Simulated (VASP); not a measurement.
# BaTiO3 (Amm2) in VASP: a series of runs

BaTiO3 is run at these levels: r2SCAN+U; tasks: single point.

Program: VASP 6.6.1. These are calculated values, not measurements. Logs are shortened: lines on timing, memory, paths and dates and some standing lists are left out, and cuts for length are marked.

### 1 The cell of the first run

The structure is orthorhombic, space group Amm2 (No. 38). The conventional cell has a = 3.981 Å, b = 5.671 Å, c = 5.690 Å, α = 90.00°, β = 90.00°, γ = 90.00°. Ba (site symmetry mm2) has 12 O at 2.78 to 2.91 Å and 8 Ti at 3.41 to 3.54 Å within 3.7 Å. Within 2.5 Å of Ti (site symmetry mm2) lie 6 O at 1.92 to 2.10 Å. O (site symmetry mm2) has 2 Ti at 2.00 Å within 2.6 Å. O (site symmetry m) has 2 Ti at 1.92 to 2.10 Å within 2.5 Å.

### 2 Single point, r2SCAN+U, collinear spin

Contents of POSCAR:

```
BaTiO3
1.0
    3.9806000000      0.0000000000      0.0000000000
    0.0000000000      2.8355000000      2.8452000000
    0.0000000000     -2.8355000000      2.8452000000
Ba Ti O
1 1 3
Direct
    0.0000000000      0.0000000000      0.0000000000
    0.5000000000      0.5143000000      0.5143000000
    0.0000000000      0.4890000000      0.4890000000
    0.5000000000      0.5044300000      0.9922300000
    0.5000000000      0.9922300000      0.5044300000
```

Contents of INCAR.step1:

```
SYSTEM = BaTiO3
PREC     = Accurate       ! precision mode
ENCUT    = 660            ! plane-wave cutoff, eV
ISMEAR   = -1             ! smearing method
SIGMA    = 0.1            ! smearing width, eV
LREAL    = .False.        ! projectors in reciprocal space
LASPH    = .True.         ! aspherical terms in the spheres
NELM     = 200            ! most SCF steps
ISPIN    = 2              ! spin polarisation
MAGMOM   = 0 2 0 0 0      ! initial moments
NUPDOWN  = 2.0            ! fixed moment
LMAXMIX  = 4              ! l up to which the mixer works
LDAU     = .True.         ! DFT+U
LDAUTYPE = 2            
LDAUL    = -1 2 -1        ! shell
LDAUU    = 0 3 0          ! U, eV
LDAUJ    = 0 0 0        
NBANDS   = 32             ! bands
GGA      = PE             ! functional
ALGO     = Normal         ! electronic algorithm
EDIFF    = 1E-5           ! SCF threshold, eV
LWAVE    = .True.         ! write WAVECAR
LCHARG   = .False.        ! write CHGCAR
GGA_COMPAT= .False.
```

Contents of INCAR.step2:

```
SYSTEM = BaTiO3
PREC     = Accurate       ! precision mode
ENCUT    = 660            ! plane-wave cutoff, eV
EDIFF    = 1E-6           ! SCF threshold, eV
ISMEAR   = -1             ! smearing method
SIGMA    = 0.1            ! smearing width, eV
LREAL    = .False.        ! projectors in reciprocal space
LASPH    = .True.         ! aspherical terms in the spheres
NELM     = 200            ! most SCF steps
ALGO     = Normal         ! electronic algorithm
ISIF     = 2              ! what is computed and relaxed
LWAVE    = .False.        ! write WAVECAR
LCHARG   = .False.        ! write CHGCAR
ISPIN    = 2              ! spin polarisation
MAGMOM   = 0 2 0 0 0      ! initial moments
LORBIT   = 11             ! projections on sites
NUPDOWN  = 2.0            ! fixed moment
LMAXMIX  = 4              ! l up to which the mixer works
LDAU     = .True.         ! DFT+U
LDAUTYPE = 2            
LDAUL    = -1 2 -1        ! shell
LDAUU    = 0 3 0          ! U, eV
LDAUJ    = 0 0 0        
LDAUPRINT= 1            
METAGGA  = R2SCAN         ! meta-GGA
LMIXTAU  = .True.       
NBANDS   = 32             ! bands
ISTART   = 1            
GGA_COMPAT= .False.
```

Contents of KPOINTS:

```
regular mesh
0
Gamma
  5 5 5
  0 0 0
```

Potentials or basis: VASP PAW PBE potentials, release 64 (Ba_sv, Ti_sv, O).

The run is started by

```
$ cat potpaw_PBE.64/Ba_sv/POTCAR potpaw_PBE.64/Ti_sv/POTCAR potpaw_PBE.64/O/POTCAR > POTCAR
$ cp INCAR.step1 INCAR
$ mpirun -np 1 vasp_std > vasp.out
$ cp INCAR.step2 INCAR
$ mpirun -np 1 vasp_std > vasp.out
```

OUTCAR:

```text
SYSTEM = BaTiO3
   PREC = Accurate
   ENCUT = 660
   EDIFF = 1E-6
   ISMEAR = -1
   LREAL = .False.
   LASPH = .True.
   NELM = 200
   ISIF = 2
   ISPIN = 2
   LORBIT = 11
   NUPDOWN = 2.0
   METAGGA = R2SCAN
   ISTART = 1

 ion  position               nearest neighbor table
   1  0.000  0.000  0.000-   3 2.78   4 2.82   5 2.82   4 2.82   5 2.82   3 2.84   3 2.84   4 2.84
                             5 2.84   5 2.84   4 2.84   3 2.91   2 3.41   2 3.41   2 3.47   2 3.47
   2  0.500  0.514  0.514-   4 1.92   5 1.92   3 2.00   3 2.00   5 2.10   4 2.10   1 3.41   1 3.41
                             1 3.47   1 3.47   1 3.47   1 3.47   1 3.54   1 3.54
   3  0.000  0.489  0.489-   2 2.00   2 2.00   1 2.78   1 2.84   1 2.84   1 2.91
   4  0.500  0.504  0.992-   2 1.92   2 2.10   1 2.82   1 2.82   1 2.84   1 2.84
   5  0.500  0.992  0.504-   2 1.92   2 2.10   1 2.82   1 2.82   1 2.84   1 2.84

  LATTYP: Found a base centered orthorhombic cell.
 ALAT       =     5.6710000000
 B/A-ratio  =     1.0034209134
 C/A-ratio  =     0.7019220596

  Lattice vectors:

 A1 = (   0.0000000000,   2.8355000000,  -2.8452000000)
 A2 = (   0.0000000000,   2.8355000000,   2.8452000000)
 A3 = (   3.9806000000,   0.0000000000,   0.0000000000)

Analysis of symmetry for initial positions (statically):
=====================================================================
 Subroutine PRICEL returns:
 Original cell was already a primitive cell.

 Routine SETGRP: Setting up the symmetry group for a
 base centered orthorhombic supercell.

 Subroutine GETGRP returns: Found  4 space group operations
 (whereof  4 operations were pure point group operations)
 out of a pool of  8 trial point group operations.

The static configuration has the point symmetry C_2v.

Analysis of symmetry for dynamics (positions and initial velocities):
=====================================================================
 Subroutine PRICEL returns:
 Original cell was already a primitive cell.

 Routine SETGRP: Setting up the symmetry group for a
 base centered orthorhombic supercell.

 Subroutine GETGRP returns: Found  4 space group operations
 (whereof  4 operations were pure point group operations)
 out of a pool of  8 trial point group operations.

The dynamic configuration has the point symmetry C_2v.

Analysis of structural, dynamic, and magnetic symmetry:
=====================================================================
 Subroutine PRICEL returns:
 Original cell was already a primitive cell.

 Routine SETGRP: Setting up the symmetry group for a
 base centered orthorhombic supercell.

 Subroutine GETGRP returns: Found  4 space group operations
 (whereof  4 operations were pure point group operations)
 out of a pool of  8 trial point group operations.

The overall configuration has the point symmetry C_2v.

 Subroutine INISYM returns: Found  4 space group operations
 (whereof  4 operations are pure point group operations),
 and found     1 'primitive' translations

----------------------------------------------------------------------------------------

                                     Primitive cell

  volume of cell :      64.2275

  direct lattice vectors                    reciprocal lattice vectors
     3.980600000  0.000000000  0.000000000     0.251218409  0.000000000  0.000000000
     0.000000000  2.835500000  2.845200000     0.000000000  0.176335743  0.175734571
     0.000000000 -2.835500000  2.845200000     0.000000000 -0.176335743  0.175734571

  length of vectors
     3.980600000  4.016867348  4.016867348     0.251218409  0.248951669  0.248951669

  position of ions in fractional coordinates (direct lattice)
     0.000000000  0.000000000  0.000000000
     0.500000000  0.514300000  0.514300000
     0.000000000  0.489000000  0.489000000
     0.500000000  0.504430000  0.992230000
     0.500000000  0.992230000  0.504430000

  ion indices of the primitive-cell ions
   primitive index   ion index
                 1           1
[... 82 lines left out ...]
   ISIF   =      2    stress and relaxation
   ISYM   =      2    0-nonsym 1-usesym 2-fastsym
   POTIM  = 0.5000    time-step for ionic-motion
   TEBEG  =    0.0;   TEEND  =   0.0 temperature during run
   PSTRESS=    0.0 pullay stress
   NELECT =      40.0000    total number of electrons
   NUPDOWN=       2.0000    fix difference up-down
   EMIN   =  10.00;   EMAX   =-10.00  energy-range for DOS
   EFERMI =   0.00;   METHOD = LEGACY
   ISMEAR =    -1;   SIGMA  =   0.10  broadening in eV -4-tet -1-fermi 0-gaus
   EFERMI_NEDOS =   21; number of points for ismear=-14 and -15
   IALGO  =     38    algorithm
   IMIX   =      4    mixing-type and parameters
     AMIX     =   0.40;   BMIX     =  1.00
     AMIX_MAG =   1.60;   BMIX_MAG =  1.00
  volume/ion in A,a.u.               =      12.85        86.69
  Fermi-wavevector in a.u.,A,eV,Ry     =   1.398045  2.641922 26.592995  1.954530
  Thomas-Fermi vector in A             =   2.521242
   LORBIT       =     11    0 simple, 1 ext, 2 COOP (PROOUT), +10 PAW based schemes
 LDA+U is selected, type is set to LDAUTYPE =  2
   angular momentum for each species LDAUL =    -1    2   -1
   U (eV)           for each species LDAUU =   0.0  3.0  0.0
   J (eV)           for each species LDAUJ =   0.0  0.0  0.0
   METAGGA = R2SCAN    functional components
   LHFCALC =     F    Hartree Fock is set to
   AEXX    =    0.0000 exact exchange contribution
   IVDW    =     0    specifies the selected vdW correction
   LEPSILON=     F    determine dielectric tensor
   LRPA    =     F    only Hartree local field effects (RPA)
 spin polarized calculation
  energy-cutoff  :      660.00
  volume of cell :       64.23
 maximum number of plane-waves:      2517
 NGX is ok and might be reduce to    36

atom =   2  type =  2  l = 2

 onsite density matrix

spin component  1

  0.3102  0.0000  0.0000  0.0000  0.0000
  0.0000  0.1795  0.0000  0.0000  0.0000
  0.0000  0.0000  0.3035  0.0000  0.0725
  0.0000  0.0000  0.0000  0.3378  0.0000
  0.0000  0.0000  0.0725  0.0000  0.2216

spin component  2

  0.0569  0.0000  0.0000  0.0000  0.0000
  0.0000  0.1786  0.0000  0.0000  0.0000
  0.0000  0.0000  0.0855  0.0000 -0.0510
  0.0000  0.0000  0.0000  0.0569  0.0000
  0.0000  0.0000 -0.0510  0.0000  0.1480

 occupancies and eigenvectors

  o =  0.0569  v =  0.0000  0.0000  0.0000  0.0000  0.0000  0.0000  0.0000  0.0000  1.0000  0.0000      0.0000  0.0000  0.0000  0.0000  0.0000  0.0000  0.0000  0.0000  0.0000  0.0000
  o =  0.0569  v =  0.0000  0.0000  0.0000  0.0000  0.0000  0.0000  0.0000 -0.8724  0.0000 -0.4887      0.0000  0.0000  0.0000  0.0000  0.0000  0.0000  0.0000  0.0000  0.0000  0.0000
  o =  0.0569  v =  0.0000  0.0000  0.0000  0.0000  0.0000  1.0000  0.0000  0.0000  0.0000  0.0000      0.0000  0.0000  0.0000  0.0000  0.0000  0.0000  0.0000  0.0000  0.0000  0.0000
  o =  0.1766  v =  0.0000  0.0000  0.0000  0.0000  0.0000  0.0000  0.0000 -0.4887  0.0000  0.8724      0.0000  0.0000  0.0000  0.0000  0.0000  0.0000  0.0000  0.0000  0.0000  0.0000
  o =  0.1786  v =  0.0000  0.0000  0.0000  0.0000  0.0000  0.0000  1.0000  0.0000  0.0000  0.0000      0.0000  0.0000  0.0000  0.0000  0.0000  0.0000  0.0000  0.0000  0.0000  0.0000
  o =  0.1793  v =  0.0000  0.0000 -0.5043  0.0000  0.8635  0.0000  0.0000  0.0000  0.0000  0.0000      0.0000  0.0000  0.0000  0.0000  0.0000  0.0000  0.0000  0.0000  0.0000  0.0000
  o =  0.1795  v =  0.0000  1.0000  0.0000  0.0000  0.0000  0.0000  0.0000  0.0000  0.0000  0.0000      0.0000  0.0000  0.0000  0.0000  0.0000  0.0000  0.0000  0.0000  0.0000  0.0000
  o =  0.3102  v =  1.0000  0.0000  0.0000  0.0000  0.0000  0.0000  0.0000  0.0000  0.0000  0.0000      0.0000  0.0000  0.0000  0.0000  0.0000  0.0000  0.0000  0.0000  0.0000  0.0000
  o =  0.3378  v =  0.0000  0.0000  0.0000 -1.0000  0.0000  0.0000  0.0000  0.0000  0.0000  0.0000      0.0000  0.0000  0.0000  0.0000  0.0000  0.0000  0.0000  0.0000  0.0000  0.0000
  o =  0.3458  v =  0.0000  0.0000 -0.8635  0.0000 -0.5043  0.0000  0.0000  0.0000  0.0000  0.0000      0.0000  0.0000  0.0000  0.0000  0.0000  0.0000  0.0000  0.0000  0.0000  0.0000

 number of electron      40.0000001 magnetization       2.0000001

 Free energy of the ion-electron system (eV)
  ---------------------------------------------------
  ext. energy  EPLUGINS =         0.00000000
  ---------------------------------------------------
  free energy    TOTEN  =       -68.41798332 eV

  energy without entropy =      -68.28604804  energy(sigma->0) =      -68.35201568

 E-fermi :   3.0818     XC(G=0): -11.8911

 val. band max:        7.8203317308   @ k =   0.2000  -0.4000   0.2000
 cond. band min:       3.1691708989   @ k =   0.0000  -0.2000   0.2000
 fundamental gap:     -4.6511608320
 Fermi energy:         7.8696304888

 spin component 1

 k-point     1 :       0.0000    0.0000    0.0000
  band No.  band energies     occupation
      1     -53.8369      1.00000
      2     -29.1394      1.00000
      3     -29.1292      1.00000
      4     -29.1180      1.00000
      5     -22.1738      1.00000
      6     -14.8341      1.00000
[... 1673 lines left out ...]
     31      17.2736      0.00000
     32      19.7631      0.00000

 [... further k-points ...]

------------------------ aborting loop because EDIFF is reached ----------------------------------------

  FORCE on cell =-STRESS in cart. coord.  units (eV):
  Direction    XX          YY          ZZ          XY          YZ          ZX
  --------------------------------------------------------------------------------------
  -------------------------------------------------------------------------------------
  Total        6.0097553      6.1344895      5.7269207      0.0000000      0.0000000      0.0000000
  in kB      149.9154463    153.0269850    142.8600397      0.0000000      0.0000000      0.0000000
  external PRESSURE =     148.6008237 kB  Pullay stress =       0.0000000 kB

 VOLUME and BASIS-vectors are now :
 -----------------------------------------------------------------------------
  energy-cutoff  :      660.00
  volume of cell :       64.23
      direct lattice vectors                 reciprocal lattice vectors
     3.980600000  0.000000000  0.000000000     0.251218409  0.000000000  0.000000000
     0.000000000  2.835500000  2.845200000     0.000000000  0.176335743  0.175734571
     0.000000000 -2.835500000  2.845200000     0.000000000 -0.176335743  0.175734571

 POSITION                                       TOTAL-FORCE (eV/Angst)
 -----------------------------------------------------------------------------------
      0.00000      0.00000      0.00000         0.000000     -0.000000      0.183689
      1.99030      0.00000      2.92657         0.000000     -0.000000     -2.688113
      0.00000      0.00000      2.78261         0.000000     -0.000000      0.435423
      1.99030     -1.38316      4.25830         0.000000     -1.067156      1.034501
      1.99030      1.38316      4.25830         0.000000      1.067156      1.034501
 -----------------------------------------------------------------------------------
    total drift:                                0.000000      0.000000      0.017405

  FREE ENERGIE OF THE ION-ELECTRON SYSTEM (eV)
  ---------------------------------------------------
  free  energy   TOTEN  =       -68.4179833224 eV

  energy  without entropy=      -68.2860480408  energy(sigma->0) =      -68.35201568

 total charge

# of ion       s       p       d       tot
------------------------------------------
    1        2.019   5.658   0.318   7.996
    2        2.196   6.251   1.850  10.297
    3        1.573   3.462   0.000   5.035
    4        1.573   3.462   0.000   5.036
    5        1.573   3.462   0.000   5.036
--------------------------------------------------
tot          8.934  22.295   2.169  33.399

 magnetization (x)

# of ion       s       p       d       tot
------------------------------------------
    1       -0.002   0.010   0.003   0.011
    2        0.004   0.005   0.823   0.831
    3        0.005   0.285   0.000   0.290
    4        0.005   0.280   0.000   0.284
    5        0.005   0.280   0.000   0.284
--------------------------------------------------
tot          0.016   0.859   0.826   1.701
```

It took 25 min on 1 thread of Oxide Virtual Turin-like, shared host; peak memory 0.32 GiB.

What came out:

```yaml
Free_energy: -68.4180 eV
Pressure: 14.9 GPa
Largest_force: 2.688 eV/Å
Net_moment: 2.00 μB per cell
Site_moments: Ba +0.01; Ti +0.83; O +0.29, +0.28 (each value once) μB
Valence_electrons_inside_the_program's_atomic_spheres: Ba 8.00; Ti 10.30; O 5.04
```

Forces in eV/Å, atoms in the order of the input:
```
Ba   0.000  0.000  0.184
Ti   0.000  0.000 -2.688
O    0.000  0.000  0.435
O    0.000 -1.067  1.035
O    0.000  1.067  1.035
```

Stress tensor (GPa, compression positive):
```
14.99  0.00  0.00
 0.00 15.30  0.00
 0.00  0.00 14.29
```

Eigenvalues of the final occupation matrices:
```
    site  spin  trace               eigenvalues
site 2 d     1   1.35  0.18 0.18 0.31 0.34 0.35
site 2 d     2   0.53  0.06 0.06 0.06 0.18 0.18
```

Caveat: the cell stands under pressure; the PAW data sets were made with another functional, which shifts forces and pressure a little; spin-orbit coupling is left out, which moves the levels of the heavy elements; the total moment is fixed, so each spin has its own Fermi level and the state may be an excited one.

(Part 1 of 2 ends here.)
